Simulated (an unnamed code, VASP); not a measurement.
**One calculation of Co, two programs**

```
Co
1.0
     2.47200    0.00000    0.00000
    -1.23600    2.14081    0.00000
     0.00000    0.00000    4.02114
Co
2
Cartesian
  1.2360 0.7136 3.0159
  0.0000 1.4272 1.0053
```

Alike in both runs: task single point; functional PBE; k mesh 12 × 12 × 7; occupations gaussian, width 0.019 eV; collinear spin.

|  | VASP | unnamed code |
| --- | --- | --- |
| version | VASP 6.6.1 | unnamed code |
| potentials or method | VASP PAW PBE potentials, release 64 (Co_sv) | unnamed-code PAW |
| plane-wave cutoff (eV) | 690 | 420 |
| valence electrons in the cell | 34 | 34 |

|  | VASP | unnamed code | unnamed code less VASP |
| --- | --- | --- | --- |
| gap on the k mesh at the Fermi level (eV) | none | none | - |
| pressure (GPa) | 3.4 | 4.7 | +1.35 |
| traceless stress, the component that is largest in VASP (GPa) | -2.24 | -2.28 | -0.036 |
| net moment per atom (μB) | 1.61 | 1.61 | 0.000 |
| size of the moment on the site where the two differ most (μB) | 1.68 | 1.68 | +0.005 |

Site moments also hang on the region over which each program counts them. A gap of «none» marks a metal or a gap that the smearing closes.

How long it took:

- unnamed code: 5.3 s of wall time on 2 threads of an Intel Xeon at 2.7 GHz, started by `dft run input.yaml --threads 2 --pin off --max-ram 5632MiB --backend cpu --events-out ev --progress --plain --runs-dir out`.

Each run was timed once on a shared host, so it is rough. A time includes anything else that the run computed. The unnamed code was a development build.
